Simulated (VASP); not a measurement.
# MgO (Fm-3m) in VASP: further runs

The runs below take MgO through single point, with PBE+D3(BJ).

Program: VASP 6.6.1. These are calculated values, not measurements. Logs are shortened: lines on timing, memory, paths and dates and some standing lists are left out, and cuts for length are marked.

## 1. The cell of the first run

It takes space group Fm-3m (No. 225, cubic). Conventional cell: a = 4.313 Å, b = 4.313 Å, c = 4.313 Å, α = 90.00°, β = 90.00°, γ = 90.00°. Mg (site symmetry m-3m) has 6 O at 2.16 Å within 2.9 Å. O (site symmetry m-3m) has 6 Mg at 2.16 Å within 2.9 Å.

## 2. Single point, PBE+D3(BJ)

The input, INCAR:

```
SYSTEM = MgO
  ALGO = Normal
  EDIFF = 1E-6
  ENCUT = 600
  GGA = PE
  GGA_COMPAT = .FALSE.
  ISIF = 2
  ISMEAR = 0
  IVDW = 12
  LASPH = .TRUE.
  LCHARG = .FALSE.
  LREAL = .FALSE.
  LWAVE = .FALSE.
  NBANDS = 11
  NELM = 120
  PREC = Accurate
  SIGMA = 0.01
```

The input, KPOINTS:

```
k-points
0
G
  8 8 8
  0 0 0
```

The input, POSCAR:

```
MgO
1.0
    0.0000000000      2.1565930333      2.1565930333
    2.1565930333      0.0000000000      2.1565930333
    2.1565930333      2.1565930333      0.0000000000
Mg O
1 1
Direct
    0.0000000000      0.0000000000      0.0000000000
    0.5000000000      0.5000000000      0.5000000000
```

Potentials or basis: VASP PAW PBE potentials, release 64 (Mg, O).

Launch:

```sh
> cat potpaw_PBE.64/Mg/POTCAR potpaw_PBE.64/O/POTCAR > POTCAR
> mpirun -np 1 vasp_std > vasp.out
```

OUTCAR:

```text
SYSTEM = MgO
   EDIFF = 1E-6
   ENCUT = 600
   GGA = PE
   ISIF = 2
   ISMEAR = 0
   IVDW = 12
   LASPH = .TRUE.
   LREAL = .FALSE.
   NELM = 120
   PREC = Accurate
 IVDW          = 12

 ion  position               nearest neighbor table
   1  0.000  0.000  0.000-   2 2.16   2 2.16   2 2.16   2 2.16   2 2.16   2 2.16
   2  0.500  0.500  0.500-   1 2.16   1 2.16   1 2.16   1 2.16   1 2.16   1 2.16

  LATTYP: Found a face centered cubic cell.
 ALAT       =     4.3131860666

  Lattice vectors:

 A1 = (   0.0000000000,   2.1565930333,   2.1565930333)
 A2 = (   2.1565930333,   0.0000000000,   2.1565930333)
 A3 = (   2.1565930333,   2.1565930333,   0.0000000000)

Analysis of symmetry for initial positions (statically):
=====================================================================
 Subroutine PRICEL returns:
 Original cell was already a primitive cell.

 Routine SETGRP: Setting up the symmetry group for a
 face centered cubic supercell.

 Subroutine GETGRP returns: Found 48 space group operations
 (whereof 48 operations were pure point group operations)
 out of a pool of 48 trial point group operations.

The static configuration has the point symmetry O_h .

Analysis of symmetry for dynamics (positions and initial velocities):
=====================================================================
 Subroutine PRICEL returns:
 Original cell was already a primitive cell.

 Routine SETGRP: Setting up the symmetry group for a
 face centered cubic supercell.

 Subroutine GETGRP returns: Found 48 space group operations
 (whereof 48 operations were pure point group operations)
 out of a pool of 48 trial point group operations.

The dynamic configuration has the point symmetry O_h .

 Subroutine INISYM returns: Found 48 space group operations
 (whereof 48 operations are pure point group operations),
 and found     1 'primitive' translations

----------------------------------------------------------------------------------------

                                     Primitive cell

  volume of cell :      20.0602

  direct lattice vectors                    reciprocal lattice vectors
     0.000000000  2.156593033  2.156593033    -0.231847174  0.231847174  0.231847174
     2.156593033  0.000000000  2.156593033     0.231847174 -0.231847174  0.231847174
     2.156593033  2.156593033  0.000000000     0.231847174  0.231847174 -0.231847174

  length of vectors
     3.049883116  3.049883116  3.049883116     0.401571085  0.401571085  0.401571085

  position of ions in fractional coordinates (direct lattice)
     0.000000000  0.000000000  0.000000000
     0.500000000  0.500000000  0.500000000

  ion indices of the primitive-cell ions
   primitive index   ion index
                 1           1
                 2           2

----------------------------------------------------------------------------------------

 KPOINTS: k-points

Automatic generation of k-mesh.
 Grid dimensions read from file:
 generate k-points for:    8    8    8

 Generating k-lattice:

  Cartesian coordinates                     Fractional coordinates (reciprocal lattice)
    -0.028980897  0.028980897  0.028980897     0.125000000  0.000000000  0.000000000
     0.028980897 -0.028980897  0.028980897     0.000000000  0.125000000  0.000000000
     0.028980897  0.028980897 -0.028980897     0.000000000  0.000000000  0.125000000

  Length of vectors
     0.050196386  0.050196386  0.050196386

  Shift w.r.t. Gamma in fractional coordinates (k-lattice)
     0.000000000  0.000000000  0.000000000

 Subroutine IBZKPT returns following result:
 ===========================================

 Found     29 irreducible k-points:

 Following reciprocal coordinates:
            Coordinates               Weight
  0.000000  0.000000  0.000000      1.000000
  0.125000  0.000000  0.000000      8.000000
  0.250000  0.000000  0.000000      8.000000
  0.375000  0.000000  0.000000      8.000000
  0.500000  0.000000  0.000000      4.000000
  0.125000  0.125000  0.000000      6.000000
[... 16 lines left out ...]
  0.500000  0.250000  0.125000     48.000000
 -0.375000  0.250000  0.125000     24.000000
 [... further k-points ...]
   k-points           NKPTS =     29   k-points in BZ     NKDIM =     29   number of bands    NBANDS=     11
   number of dos      NEDOS =    301   number of ions     NIONS =      2
   total plane-waves  NPLWV =  13824
   dimension x,y,z NGX =    24 NGY =   24 NGZ =   24
   dimension x,y,z NGXF=    48 NGYF=   48 NGZF=   48
   ions per type =               1   1
   NGX,Y,Z   is equivalent  to a cutoff of  13.08, 13.08, 13.08 a.u.
   NGXF,Y,Z  is equivalent  to a cutoff of  26.16, 26.16, 26.16 a.u.
 SYSTEM =  MgO
   PREC   = accura    normal or accurate (medium, high low for compatibility)
   ISTART =      0    job   : 0-new  1-cont  2-samecut
   ICHARG =      2    charge: 1-file 2-atom 10-const
   ISPIN  =      1    spin polarized calculation?
   LNONCOLLINEAR =      F non collinear calculations
   LSORBIT =      F    spin-orbit coupling
   LASPH  =      T    aspherical Exc in radial PAW
   ENCUT  =  600.0 eV  44.10 Ry    6.64 a.u.   6.09  6.09  6.09*2*pi/ulx,y,z
   NELM   =    120;   NELMIN=  2; NELMDL= -5     # of ELM steps
   EDIFF  = 0.1E-05   stopping-criterion for ELM
   LREAL  =      F    real-space projection
   EDIFFG = 0.1E-04   stopping-criterion for IOM
   NSW    =      0    number of steps for IOM
   IBRION =     -1    ionic relax: 0-MD 1-quasi-New 2-CG
   NFREE  =      0    steps in history (QN), initial steepest desc. (CG)
   ISIF   =      2    stress and relaxation
   ISYM   =      2    0-nonsym 1-usesym 2-fastsym
   POTIM  = 0.5000    time-step for ionic-motion
   TEBEG  =    0.0;   TEEND  =   0.0 temperature during run
   PSTRESS=    0.0 pullay stress
   NELECT =       8.0000    total number of electrons
   NUPDOWN=      -1.0000    fix difference up-down
   EMIN   =  10.00;   EMAX   =-10.00  energy-range for DOS
   EFERMI =   0.00;   METHOD = LEGACY
   ISMEAR =     0;   SIGMA  =   0.01  broadening in eV -4-tet -1-fermi 0-gaus
   EFERMI_NEDOS =   21; number of points for ismear=-14 and -15
   IALGO  =     38    algorithm
   IMIX   =      4    mixing-type and parameters
     AMIX     =   0.40;   BMIX     =  1.00
     AMIX_MAG =   1.60;   BMIX_MAG =  1.00
  volume/ion in A,a.u.               =      10.03        67.69
  Fermi-wavevector in a.u.,A,eV,Ry     =   1.205017  2.277153 19.756568  1.452067
  Thomas-Fermi vector in A             =   2.340726
   LORBIT       =      0    0 simple, 1 ext, 2 COOP (PROOUT), +10 PAW based schemes
   GGA     = PE    functional components
   LHFCALC =     F    Hartree Fock is set to
   AEXX    =    0.0000 exact exchange contribution
   IVDW    =    12    specifies the selected vdW correction
   LEPSILON=     F    determine dielectric tensor
   LRPA    =     F    only Hartree local field effects (RPA)
 non-spin polarized calculation
 Gauss-broadening in eV      SIGMA  =   0.01
  energy-cutoff  :      600.00
  volume of cell :       20.06
 maximum number of plane-waves:       692
   NGX = 13   NGY = 13   NGZ = 13

 number of electron       7.9999997 magnetization

 Free energy of the ion-electron system (eV)
  ---------------------------------------------------
  ext. energy  EPLUGINS =         0.00000000
  ---------------------------------------------------
  free energy    TOTEN  =       -11.89674966 eV

  energy without entropy =      -11.89674966  energy(sigma->0) =      -11.89674966

 E-fermi :   2.7755     XC(G=0): -10.7465

 val. band max:        2.6715498124   @ k =   0.0000   0.0000   0.0000
 cond. band min:       6.7362089235   @ k =   0.0000   0.0000   0.0000
 fundamental gap:      4.0646591111
 Fermi energy:         2.7755173370

 k-point     1 :       0.0000    0.0000    0.0000
  band No.  band energies     occupation
      1     -14.2426      2.00000
      2       2.6715      2.00000
      3       2.6715      2.00000
      4       2.6715      2.00000
      5       6.7362      0.00000
      6      18.0676      0.00000
      7      18.0676      0.00000
      8      18.0676      0.00000
      9      21.7995      0.00000
     10      23.4951      0.00000
     11      23.4951      0.00000

 k-point     2 :       0.1250    0.0000    0.0000
  band No.  band energies     occupation
      1     -14.0991      2.00000
      2       1.7413      2.00000
      3       2.5806      2.00000
      4       2.5806      2.00000
      5       7.6590      0.00000
      6      16.4093      0.00000
      7      18.3832      0.00000
      8      18.3832      0.00000
      9      22.4057      0.00000
     10      22.4057      0.00000
     11      23.7009      0.00000

 k-point     3 :       0.2500    0.0000    0.0000
  band No.  band energies     occupation
      1     -13.7286      2.00000
      2       0.1431      2.00000
      3       2.3705      2.00000
      4       2.3705      2.00000
      5       9.1282      0.00000
      6      14.7930      0.00000
      7      18.7336      0.00000
      8      18.7336      0.00000
      9      22.0345      0.00000
     10      22.0345      0.00000
     11      23.5120      0.00000

 k-point     4 :       0.3750    0.0000    0.0000
  band No.  band energies     occupation
      1     -13.3162      2.00000
      2      -1.1461      2.00000
      3       2.1724      2.00000
      4       2.1724      2.00000
      5       9.9631      0.00000
      6      14.3735      0.00000
      7      18.4512      0.00000
      8      18.4512      0.00000
      9      22.7853      0.00000
     10      23.3085      0.00000
     11      23.3085      0.00000

 k-point     5 :       0.5000    0.0000    0.0000
  band No.  band energies     occupation
      1     -13.1298      2.00000
      2      -1.6429      2.00000
      3       2.0936      2.00000
      4       2.0936      2.00000
      5      10.1262      0.00000
      6      14.4779      0.00000
      7      18.2597      0.00000
      8      18.2597      0.00000
      9      22.5180      0.00000
     10      24.2830      0.00000
     11      24.2830      0.00000
[... 211 lines left out ...]
 k-point    21 :       0.5000    0.5000    0.0000
  band No.  band energies     occupation
      1     -12.8971      2.00000
      2      -1.1282      2.00000
      3       1.4197      2.00000
      4       1.4197      2.00000
      5      11.6983      0.00000
      6      11.8877      0.00000
      7      15.0303      0.00000
      8      20.5827      0.00000
      9      20.5827      0.00000
     10      26.6316      0.00000
     11      28.5916      0.00000

 k-point    22 :       0.3750    0.2500    0.1250
  band No.  band energies     occupation
      1     -13.4634      2.00000
      2      -0.1812      2.00000
      3       1.6133      2.00000
      4       2.1177      2.00000
      5      10.4717      0.00000
      6      13.8577      0.00000
      7      16.9645      0.00000
      8      19.3937      0.00000
      9      20.1213      0.00000
     10      24.2780      0.00000
     11      27.3003      0.00000

 k-point    23 :       0.5000    0.2500    0.1250
  band No.  band energies     occupation
      1     -13.1390      2.00000
      2      -0.8011      2.00000
      3       1.0825      2.00000
      4       1.8868      2.00000
      5      11.5660      0.00000
      6      13.8294      0.00000
      7      15.8241      0.00000
      8      18.9601      0.00000
      9      21.5830      0.00000
     10      24.1638      0.00000
     11      27.5427      0.00000

 k-point    24 :      -0.3750    0.2500    0.1250
  band No.  band energies     occupation
      1     -12.9961      2.00000
      2      -1.0599      2.00000
      3       0.8900      2.00000
      4       1.7758      2.00000
      5      11.8461      0.00000
      6      14.1704      0.00000
      7      15.4403      0.00000
      8      18.7139      0.00000
      9      22.3711      0.00000
     10      23.8065      0.00000
     11      27.7098      0.00000

 [... further k-points ...]

------------------------ aborting loop because EDIFF is reached ----------------------------------------

 Edisp (eV)   -0.54488

 E8    (eV) :    -0.2133

  FORCE on cell =-STRESS in cart. coord.  units (eV):
  Direction    XX          YY          ZZ          XY          YZ          ZX
  --------------------------------------------------------------------------------------
  -------------------------------------------------------------------------------------
  Total      -1.39671    -1.39671    -1.39671     0.00000     0.00000     0.00000
  in kB    -111.55339  -111.55339  -111.55339     0.00000     0.00000     0.00000
  external pressure =     -111.55 kB  Pullay stress =        0.00 kB

 VOLUME and BASIS-vectors are now :
 -----------------------------------------------------------------------------
  energy-cutoff  :      600.00
  volume of cell :       20.06
      direct lattice vectors                 reciprocal lattice vectors
     0.000000000  2.156593033  2.156593033    -0.231847174  0.231847174  0.231847174
     2.156593033  0.000000000  2.156593033     0.231847174 -0.231847174  0.231847174
     2.156593033  2.156593033  0.000000000     0.231847174  0.231847174 -0.231847174

 POSITION                                       TOTAL-FORCE (eV/Angst)
 -----------------------------------------------------------------------------------
      0.00000      0.00000      0.00000        -0.000000     -0.000000     -0.000000
      2.15659      2.15659      2.15659         0.000000      0.000000      0.000000
 -----------------------------------------------------------------------------------
    total drift:                               -0.000000     -0.000000      0.000000

  FREE ENERGIE OF THE ION-ELECTRON SYSTEM (eV)
  ---------------------------------------------------
  free  energy   TOTEN  =       -12.4416315339 eV

  energy  without entropy=      -12.4416315339  energy(sigma->0) =      -12.44163153
```

Wall time 5.2 s (1 thread of Intel Xeon 8481C, shared host); peak memory 0.15 GiB.

Results:

```
Free energy                : -12.4416 eV
Pressure                   : -11.2 GPa
Band gap on the k mesh     : 4.06 eV
Dispersion energy per atom : -0.272 eV
```

Caveat: three body term missing; the cell stands under tension. PBE gaps usually lie below the measured ones, often by a third to a half.

## 3. Single point, PBE+D3(BJ)

This run uses another cell than the first one, of 9.47 Å³/atom.

The input, INCAR:

```
ALGO     = Normal         # electronic algorithm
EDIFF    = 1E-6           # SCF threshold, eV
ENCUT    = 600            # plane-wave cutoff, eV
GGA      = PE             # functional
GGA_COMPAT= F            
ISIF     = 2              # what is computed and relaxed
ISMEAR   = 0              # smearing method
IVDW     = 12             # dispersion correction
LASPH    = T              # aspherical terms in the spheres
LCHARG   = T              # write CHGCAR
LELF     = T              # ELF
LREAL    = F              # projectors in reciprocal space
LVHAR    = T            
LWAVE    = F              # write WAVECAR
NBANDS   = 11             # bands
NELM     = 120            # most SCF steps
PREC     = Accurate       # precision mode
SIGMA    = 0.01           # smearing width, eV
```

The input, KPOINTS:

```
k-points
0
Gamma
  8 8 8
```

The input, POSCAR:

```
MgO
1.0
    0.0000000000      2.1155050348      2.1155050348
    2.1155050348      0.0000000000      2.1155050348
    2.1155050348      2.1155050348      0.0000000000
Mg O
1 1
Direct
    0.0000000000      0.0000000000      0.0000000000
    0.5000000000      0.5000000000      0.5000000000
```

Potentials or basis: VASP PAW PBE potentials, release 64 (Mg, O).

Launch:

```sh
> cat potpaw_PBE.64/Mg/POTCAR potpaw_PBE.64/O/POTCAR > POTCAR
> mpirun -np 1 vasp_std > vasp.out
```

Run time: 9.8 s. Hardware: 1 thread of Intel Xeon 8481C, shared host; peak memory 0.15 GiB.

Results (log left out):

- Free energy: -12.4918 eV
- Pressure: -3.5 GPa
- Band gap on the k mesh: 4.60 eV
- Dispersion energy per atom: -0.289 eV

Levels at points of the mesh, in eV from the valence-band top:
| k point | band 2 | band 3 | band 4 | band 5 | band 6 | band 7 |
| --- | --- | --- | --- | --- | --- | --- |
| (0.00, 0.00, 0.00) | 0.00 | 0.00 | 0.00 | 4.60 | 15.73 | 15.73 |
| (0.50, 0.00, 0.00) | -4.56 | -0.64 | -0.64 | 7.81 | 12.45 | 16.17 |
| (0.50, 0.50, 0.00) | -4.03 | -1.33 | -1.33 | 9.11 | 9.83 | 12.96 |

Caveat: three body term missing; the cell stands under tension.

## 4. Single point, PBE+D3(BJ)

This run uses another cell than the first one, of 8.91 Å³/atom.

The input, INCAR:

```
  PREC = Accurate
  ENCUT = 600
  EDIFF = 1E-6
  ISMEAR = 0
  SIGMA = 0.01
  LREAL = F
  LASPH = T
  NELM = 120
  ALGO = Normal
  ISIF = 2
  LWAVE = F
  LCHARG = F
  GGA = PE
  IVDW = 12
  NBANDS = 11
  GGA_COMPAT = F
```

The input, KPOINTS:

```
regular mesh
0
Gamma
  8 8 8
```

The input, POSCAR:

```
MgO
1.0
    0.0000000000      2.0727558066      2.0727558066
    2.0727558066      0.0000000000      2.0727558066
    2.0727558066      2.0727558066      0.0000000000
Mg O
1 1
Direct
    0.0000000000      0.0000000000      0.0000000000
    0.5000000000      0.5000000000      0.5000000000
```

Launch:

```sh
> cat potpaw_PBE.64/Mg/POTCAR potpaw_PBE.64/O/POTCAR > POTCAR
> mpirun -np 1 vasp_std > vasp.out
```

Run time: 5.8 s. Hardware: 1 thread of Intel Xeon 8481C, shared host; peak memory 0.15 GiB.

The run converged. Its results:

| Quantity | Value |
| --- | --- |
| Free energy | -12.4792 eV |
| Pressure | 6.8 GPa |
| Band gap on the k mesh | 5.21 eV |
| Dispersion energy per atom | -0.308 eV |

Levels at points of the mesh, in eV from the valence-band top:
```tsv
k point	band 1	band 2	band 3	band 4	band 5	band 6	band 7	band 8
(0.00, 0.00, 0.00)	-17.51	0.00	0.00	0.00	5.21	16.07	16.07	16.07
(0.50, 0.00, 0.00)	-16.11	-4.83	-0.71	-0.71	8.21	13.16	16.81	16.81
(0.50, 0.50, 0.00)	-15.83	-4.28	-1.42	-1.42	9.18	10.50	13.62	19.72
```

Caveat: three body term missing; the cell stands under pressure.

## 5. Overview

| cell | gap on the mesh (eV) | pressure (GPa) |
| --- | --- | --- |
| a = 3.050 Å, angles 60.0°, 2 atoms | 4.06 | -11.2 |
| a = 2.992 Å, angles 60.0°, 2 atoms | 4.60 | -3.5 |
| a = 2.931 Å, angles 60.0°, 2 atoms | 5.21 | 6.8 |

Alike in all rows: task single point; level PBE+D3(BJ); potentials or basis VASP PAW PBE potentials, release 64 (Mg, O); no spin polarisation; k mesh 8 × 8 × 8; cutoff (eV) 600; smearing gaussian 0.01 eV.

Caveats: three body term missing; the cell stands under tension (at least some runs); the cell stands under pressure (at least some runs).

Absolute energies hang on the potentials; compare differences alone.
